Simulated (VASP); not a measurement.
## BeS: single point with PBE

BeS:

```
Be S
1.0
    -0.04391    2.43908    2.43908
     2.43908   -0.04391    2.43908
     2.43908    2.43908   -0.04391
Be S
1 1
Direct
  0.99921 0.99921 0.99921
  0.25079 0.25079 0.25079
```

This cell differs from its parent crystal: epitaxial 111 strain +2.0%.

```json
{"Program": "VASP 6.6.1", "Task": "single point", "Functional": "PBE", "Potentials or basis": "VASP PAW PBE potentials, release 64 (Be, S)", "Cutoff": "520 eV", "k mesh": "10 × 10 × 10", "Occupations": "fermi-dirac, width 0.02 eV", "Spin": "no spin polarisation", "Dipole correction": "no", "Further INCAR settings": "ALGO = Normal; EDIFF = 1e-06; NBANDS = 11"}
```

```json
{
 "Pressure": "-2.4 GPa",
 "Largest force": "0.010 eV/Å",
 "Band gap on the k mesh": "3.09 eV, indirect (least direct gap 5.27 eV)"
}
```

Forces on the atoms (eV/Å):
```
Be  -0.006 -0.006 -0.006
S    0.006  0.006  0.006
```

Stress tensor (GPa, compression positive):
```
-2.41  1.40  1.40
 1.40 -2.41  1.40
 1.40  1.40 -2.41
```

Levels at points of the mesh, in eV from the valence-band top:
```
           k point  band 2  band 3  band 4  band 5  band 6  band 7
(0.00, 0.00, 0.00)   -0.16   -0.16    0.00    5.27    5.46    5.46
(0.50, 0.00, 0.00)   -5.63   -1.07   -1.01    5.27    6.40    6.61
(0.50, 0.50, 0.00)   -4.91   -2.71   -2.49    3.09    4.85   12.23
(0.50, 0.50, 0.50)   -5.60   -1.21   -1.21    5.00    6.33    6.33
```

It took 34 s on 1 thread of Intel Xeon 6975P-C, on a shared host, peak memory 0.18 GiB.

Caveat: the cell differs from its parent crystal (epitaxial 111 strain +2.0%). A k mesh can miss the band edges.
